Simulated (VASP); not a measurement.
Wanted: the native input for a VASP 6.6.1 run.

```yaml
Task: single point
Functional: PBEsol
Potentials_or_basis: VASP PAW PBE potentials, release 64 (Sc_sv)
Cutoff: 520 eV
k_mesh: 14 × 14 × 8
Occupations: gaussian, width 0.05 eV
Spin: no spin polarisation
Dipole_correction: no
Further_INCAR_settings: ALGO = Normal; EDIFF = 1e-06; NBANDS = 18
```

The structure of Sc lies in POSCAR:

```
Sc
1.0
    3.2742928126      0.0000000000      0.0000000000
   -1.6371464063      2.8356207551      0.0000000000
    0.0000000000      0.0000000000      5.0851310177
Sc
2
Direct
    0.3333333333      0.6666666667      0.7500000000
    0.6666666667      0.3333333333      0.2500000000
```

The input as run:

INCAR

```
SYSTEM = Sc
ALGO = Normal
EDIFF = 1E-6
ENCUT = 520
GGA = PS
ISIF = 2
ISMEAR = 0
LASPH = .True.
LCHARG = .False.
LREAL = .False.
LWAVE = .False.
NBANDS = 18
NELM = 80
PREC = Accurate
SIGMA = 0.05
```

KPOINTS

```
k-points
0
Gamma
  14 14 8
  0 0 0
```

Potentials or basis: VASP PAW PBE potentials, release 64 (Sc_sv).

Run with:

```console
$ cat potpaw_PBE.64/Sc_sv/POTCAR > POTCAR
$ mpirun -np 1 vasp_std > vasp.out
```

It gave:

- Pressure: 0.0 GPa
- Band gap on the k mesh: zero (bands 11 and 12 overlap by 1.58 eV)

Caveat: the PAW data sets were made with another functional, which shifts forces and pressure a little.

Wall time 67 s on 1 thread of Intel(R) Xeon(R) Platinum 8259CL CPU @ 2.50GHz (Skylake/Cascade Lake), with other jobs on the host, peak memory 0.21 GiB.
